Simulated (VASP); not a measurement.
# Ti4RuC (P6/mmm) in VASP: single point with PBE

Aim: the single point of Ti4RuC with PBE.

Program: VASP 6.6.1. These are calculated values, not measurements. Logs are shortened: lines on timing, memory, paths and dates and some standing lists are left out, and cuts for length are marked.

## Step 1: The cell of the first run

It takes space group P6/mmm (No. 191, hexagonal). Conventional cell: a = 4.477 Å, b = 4.477 Å, c = 5.063 Å, α = 90.00°, β = 90.00°, γ = 120.00°. Within 3.3 Å of Ti (site symmetry -6m2) lie 5 Ti at 2.53 to 2.58 Å and 3 Ru at 2.58 Å. Ti (site symmetry -6m2) has 5 Ti at 2.53 to 2.58 Å and 3 C at 2.58 Å within 3.3 Å. Ru (site symmetry 6/mmm) has 2 C at 2.53 Å and 6 Ti at 2.58 Å within 3.3 Å. Within 3.3 Å of C (site symmetry 6/mmm) lie 2 Ru at 2.53 Å and 6 Ti at 2.58 Å.

The cell was generated, and may not be a known phase.

## Step 2: Single point, PBE

Input file INCAR:

```
SYSTEM = Ti4RuC
ALGO = Normal
EDIFF = 1E-6
ENCUT = 600
GGA = PE
GGA_COMPAT = .FALSE.
ISIF = 2
ISMEAR = 0
LASPH = .TRUE.
LCHARG = .TRUE.
LELF = .TRUE.
LREAL = .FALSE.
LVHAR = .TRUE.
LWAVE = .FALSE.
NBANDS = 42
NELM = 120
PREC = Accurate
SIGMA = 0.2
```

Input file KPOINTS:

```
k-points
0
G
  4 4 4
  0 0 0
```

Input file POSCAR:

```
Ti4RuC
1.0
    4.4767521442     -0.0000000026      0.0000000000
   -2.2383760698      3.8769810847      0.0000000000
    0.0000000000      0.0000000000      5.0634653487
Ti Ru C
4 1 1
Direct
    0.3333333333      0.6666666667      0.5000000000
    0.6666666667      0.3333333333      0.5000000000
    0.3333333333      0.6666666667      0.0000000000
    0.6666666667      0.3333333333      0.0000000000
    0.0000000000      0.0000000000      0.5000000000
    0.0000000000      0.0000000000      0.0000000000
```

Potentials or basis: VASP PAW PBE potentials, release 64 (Ti_sv, Ru_pv, C).

Launch:

```bash
$ cat potpaw_PBE.64/Ti_sv/POTCAR potpaw_PBE.64/Ru_pv/POTCAR potpaw_PBE.64/C/POTCAR > POTCAR
$ mpirun -np 1 vasp_std > vasp.out
```

OUTCAR:

```text
SYSTEM = Ti4RuC
   EDIFF = 1E-6
   ENCUT = 600
   GGA = PE
   ISIF = 2
   ISMEAR = 0
   LASPH = .TRUE.
   LREAL = .FALSE.
   NELM = 120
   PREC = Accurate

 ion  position               nearest neighbor table
   1  0.333  0.667  0.500-   3 2.53   3 2.53   5 2.58   2 2.58   2 2.58   5 2.58   5 2.58   2 2.58

   2  0.667  0.333  0.500-   4 2.53   4 2.53   5 2.58   1 2.58   1 2.58   5 2.58   5 2.58   1 2.58

   3  0.333  0.667  0.000-   1 2.53   1 2.53   4 2.58   4 2.58   4 2.58
   4  0.667  0.333  0.000-   2 2.53   2 2.53   3 2.58   3 2.58   3 2.58
   5  0.000  0.000  0.500-   6 2.53   6 2.53   1 2.58   2 2.58   2 2.58   1 2.58   2 2.58   1 2.58

   6  0.000  0.000  0.000-   5 2.53   5 2.53

  LATTYP: Found a hexagonal cell.
 ALAT       =     4.4767521442
 C/A-ratio  =     1.1310577815

  Lattice vectors:

 A1 = (   4.4767521442,  -0.0000000026,   0.0000000000)
 A2 = (  -2.2383760698,   3.8769810847,   0.0000000000)
 A3 = (   0.0000000000,   0.0000000000,   5.0634653487)

Analysis of symmetry for initial positions (statically):
=====================================================================
 Subroutine PRICEL returns:
 Original cell was already a primitive cell.

 Routine SETGRP: Setting up the symmetry group for a
 hexagonal supercell.

 Subroutine GETGRP returns: Found 24 space group operations
 (whereof 24 operations were pure point group operations)
 out of a pool of 24 trial point group operations.

The static configuration has the point symmetry D_6h.

Analysis of symmetry for dynamics (positions and initial velocities):
=====================================================================
 Subroutine PRICEL returns:
 Original cell was already a primitive cell.

 Routine SETGRP: Setting up the symmetry group for a
 hexagonal supercell.

 Subroutine GETGRP returns: Found 24 space group operations
 (whereof 24 operations were pure point group operations)
 out of a pool of 24 trial point group operations.

The dynamic configuration has the point symmetry D_6h.

 Subroutine INISYM returns: Found 24 space group operations
 (whereof 24 operations are pure point group operations),
 and found     1 'primitive' translations

----------------------------------------------------------------------------------------

                                     Primitive cell

  volume of cell :      87.8829

  direct lattice vectors                    reciprocal lattice vectors
     4.476752144 -0.000000003  0.000000000     0.223376226  0.128966324  0.000000000
    -2.238376070  3.876981085  0.000000000     0.000000000  0.257932649  0.000000000
     0.000000000  0.000000000  5.063465349     0.000000000  0.000000000  0.197493205

  length of vectors
     4.476752144  4.476752144  5.063465349     0.257932649  0.257932649  0.197493205

  position of ions in fractional coordinates (direct lattice)
     0.333333333  0.666666667  0.500000000
     0.666666667  0.333333333  0.500000000
     0.333333333  0.666666667  0.000000000
     0.666666667  0.333333333  0.000000000
     0.000000000  0.000000000  0.500000000
     0.000000000  0.000000000  0.000000000

  ion indices of the primitive-cell ions
   primitive index   ion index
                 1           1
                 2           2
                 3           3
                 4           4
                 5           5
                 6           6

----------------------------------------------------------------------------------------

 KPOINTS: k-points

Automatic generation of k-mesh.
 Grid dimensions read from file:
 generate k-points for:    4    4    4

 Generating k-lattice:

  Cartesian coordinates                     Fractional coordinates (reciprocal lattice)
     0.055844057  0.032241581  0.000000000     0.250000000 -0.000000000  0.000000000
     0.000000000  0.064483162  0.000000000     0.000000000  0.250000000  0.000000000
     0.000000000  0.000000000  0.049373301     0.000000000  0.000000000  0.250000000

  Length of vectors
     0.064483162  0.064483162  0.049373301

  Shift w.r.t. Gamma in fractional coordinates (k-lattice)
     0.000000000  0.000000000  0.000000000

 Subroutine IBZKPT returns following result:
 ===========================================

 Found     12 irreducible k-points:

 Following reciprocal coordinates:
            Coordinates               Weight
  0.000000  0.000000  0.000000      1.000000
  0.250000  0.000000  0.000000      6.000000
  0.500000  0.000000  0.000000      3.000000
  0.250000  0.250000  0.000000      6.000000
  0.000000  0.000000  0.250000      2.000000
  0.250000  0.000000  0.250000     12.000000
  0.500000  0.000000  0.250000      6.000000
  0.250000  0.250000  0.250000     12.000000
  0.000000  0.000000  0.500000      1.000000
  0.250000  0.000000  0.500000      6.000000
  0.500000  0.000000  0.500000      3.000000
  0.250000  0.250000  0.500000      6.000000
   k-points           NKPTS =     12   k-points in BZ     NKDIM =     12   number of bands    NBANDS=     42
   number of dos      NEDOS =    301   number of ions     NIONS =      6
   total plane-waves  NPLWV =  51840
   dimension x,y,z NGX =    36 NGY =   36 NGZ =   40
   dimension x,y,z NGXF=    72 NGYF=   72 NGZF=   80
   ions per type =               4   1   1
   NGX,Y,Z   is equivalent  to a cutoff of  13.37, 13.37, 13.13 a.u.
   NGXF,Y,Z  is equivalent  to a cutoff of  26.74, 26.74, 26.27 a.u.
 SYSTEM =  Ti4RuC
   PREC   = accura    normal or accurate (medium, high low for compatibility)
   ISTART =      0    job   : 0-new  1-cont  2-samecut
   ICHARG =      2    charge: 1-file 2-atom 10-const
   ISPIN  =      1    spin polarized calculation?
   LNONCOLLINEAR =      F non collinear calculations
   LSORBIT =      F    spin-orbit coupling
   LASPH  =      T    aspherical Exc in radial PAW
   ENCUT  =  600.0 eV  44.10 Ry    6.64 a.u.   8.94  8.94 10.11*2*pi/ulx,y,z
   NELM   =    120;   NELMIN=  2; NELMDL= -5     # of ELM steps
   EDIFF  = 0.1E-05   stopping-criterion for ELM
   LREAL  =      F    real-space projection
   EDIFFG = 0.1E-04   stopping-criterion for IOM
   NSW    =      0    number of steps for IOM
   IBRION =     -1    ionic relax: 0-MD 1-quasi-New 2-CG
   NFREE  =      0    steps in history (QN), initial steepest desc. (CG)
   ISIF   =      2    stress and relaxation
   ISYM   =      2    0-nonsym 1-usesym 2-fastsym
   POTIM  = 0.5000    time-step for ionic-motion
   TEBEG  =    0.0;   TEEND  =   0.0 temperature during run
   PSTRESS=    0.0 pullay stress
   NELECT =      66.0000    total number of electrons
   NUPDOWN=      -1.0000    fix difference up-down
   EMIN   =  10.00;   EMAX   =-10.00  energy-range for DOS
   EFERMI =   0.00;   METHOD = LEGACY
   ISMEAR =     0;   SIGMA  =   0.20  broadening in eV -4-tet -1-fermi 0-gaus
   EFERMI_NEDOS =   21; number of points for ismear=-14 and -15
   IALGO  =     38    algorithm
   IMIX   =      4    mixing-type and parameters
     AMIX     =   0.40;   BMIX     =  1.00
     AMIX_MAG =   1.60;   BMIX_MAG =  1.00
  volume/ion in A,a.u.               =      14.65        98.84
  Fermi-wavevector in a.u.,A,eV,Ry     =   1.488063  2.812031 30.127804  2.214331
  Thomas-Fermi vector in A             =   2.601145
   LORBIT       =      0    0 simple, 1 ext, 2 COOP (PROOUT), +10 PAW based schemes
   GGA     = PE    functional components
   LHFCALC =     F    Hartree Fock is set to
   AEXX    =    0.0000 exact exchange contribution
   IVDW    =     0    specifies the selected vdW correction
   LEPSILON=     F    determine dielectric tensor
   LRPA    =     F    only Hartree local field effects (RPA)
 non-spin polarized calculation
 Gauss-broadening in eV      SIGMA  =   0.20
  energy-cutoff  :      600.00
  volume of cell :       87.88
 maximum number of plane-waves:      2948
 NGX is ok and might be reduce to    36

 number of electron      66.0000025 magnetization

 Free energy of the ion-electron system (eV)
  ---------------------------------------------------
  ext. energy  EPLUGINS =         0.00000000
  ---------------------------------------------------
  free energy    TOTEN  =       -44.70928167 eV

  energy without entropy =      -44.49563131  energy(sigma->0) =      -44.60245649

 E-fermi :   9.0628     XC(G=0): -12.0540

 val. band max:        9.0521461872   @ k =   0.2500   0.0000   0.2500
 cond. band min:       9.0668005454   @ k =   0.2500   0.0000   0.5000
 fundamental gap:      0.0146543583
 Fermi energy:         9.0628102676

 k-point     1 :       0.0000    0.0000    0.0000
  band No.  band energies     occupation
      1     -47.6311      2.00000
      2     -47.4011      2.00000
      3     -47.3850      2.00000
      4     -47.1622      2.00000
      5     -33.6761      2.00000
      6     -33.6761      2.00000
[... 34 lines left out ...]
     41      10.8318      0.00000
     42      10.8318      0.00000

 k-point     2 :       0.2500    0.0000    0.0000
  band No.  band energies     occupation
      1     -47.6025      2.00000
      2     -47.4309      2.00000
      3     -47.3581      2.00000
      4     -47.1912      2.00000
      5     -33.6782      2.00000
      6     -33.6689      2.00000
[... 34 lines left out ...]
     41      11.1642      0.00000
     42      11.7748      0.00000

 k-point     3 :       0.5000    0.0000    0.0000
  band No.  band energies     occupation
      1     -47.5558      2.00000
      2     -47.4787      2.00000
      3     -47.3138      2.00000
      4     -47.2376      2.00000
      5     -33.6803      2.00000
      6     -33.6613      2.00000
[... 357 lines left out ...]
      4     -47.2804      2.00000
      5     -33.6803      2.00000
      6     -33.6613      2.00000
[... 34 lines left out ...]
     41      11.3340      0.00000
     42      11.3679      0.00000

 k-point    12 :       0.2500    0.2500    0.5000
  band No.  band energies     occupation
      1     -47.5128      2.00000
      2     -47.4379      2.00000
      3     -47.3582      2.00000
      4     -47.2810      2.00000
      5     -33.6753      2.00000
      6     -33.6661      2.00000
[... 34 lines left out ...]
     41      11.1620      0.00000
     42      11.2587      0.00000

------------------------ aborting loop because EDIFF is reached ----------------------------------------

  FORCE on cell =-STRESS in cart. coord.  units (eV):
  Direction    XX          YY          ZZ          XY          YZ          ZX
  --------------------------------------------------------------------------------------
  -------------------------------------------------------------------------------------
  Total       -0.1438011     -0.1438011      0.2954869     -0.0000000     -0.0000000      0.0000000
  in kB       -2.6216109     -2.6216109      5.3869665     -0.0000000     -0.0000000      0.0000000
  external PRESSURE =       0.0479149 kB  Pullay stress =       0.0000000 kB

 VOLUME and BASIS-vectors are now :
 -----------------------------------------------------------------------------
  energy-cutoff  :      600.00
  volume of cell :       87.88
      direct lattice vectors                 reciprocal lattice vectors
     4.476752144 -0.000000003  0.000000000     0.223376226  0.128966324  0.000000000
    -2.238376070  3.876981085  0.000000000     0.000000000  0.257932649  0.000000000
     0.000000000  0.000000000  5.063465349     0.000000000  0.000000000  0.197493205

 POSITION                                       TOTAL-FORCE (eV/Angst)
 -----------------------------------------------------------------------------------
      0.00000      2.58465      2.53173         0.000000     -0.000000     -0.000000
      2.23838      1.29233      2.53173        -0.000000      0.000000      0.000000
      0.00000      2.58465      0.00000        -0.000000      0.000000      0.000000
      2.23838      1.29233      0.00000         0.000000     -0.000000      0.000000
      0.00000      0.00000      2.53173        -0.000000      0.000000      0.000000
      0.00000      0.00000      0.00000        -0.000000      0.000000      0.000000
 -----------------------------------------------------------------------------------
    total drift:                                0.000000      0.000000      0.000000

  FREE ENERGIE OF THE ION-ELECTRON SYSTEM (eV)
  ---------------------------------------------------
  free  energy   TOTEN  =       -44.7092816745 eV

  energy  without entropy=      -44.4956313079  energy(sigma->0) =      -44.60245649
```

Wall time 58 s (1 thread of Intel Xeon 8481C, shared host); peak memory 0.24 GiB.

Results:

```yaml
Free_energy: -44.7093 eV
Pressure: 0.0 GPa
Band_gap_on_the_k_mesh: zero (bands 33 and 34 overlap by 0.39 eV)
```

Stress tensor (GPa, compression positive):
```
-0.26  0.00  0.00
 0.00 -0.26  0.00
 0.00  0.00  0.54
```

Caveat: the k points lie up to 0.41 Å⁻¹ apart.
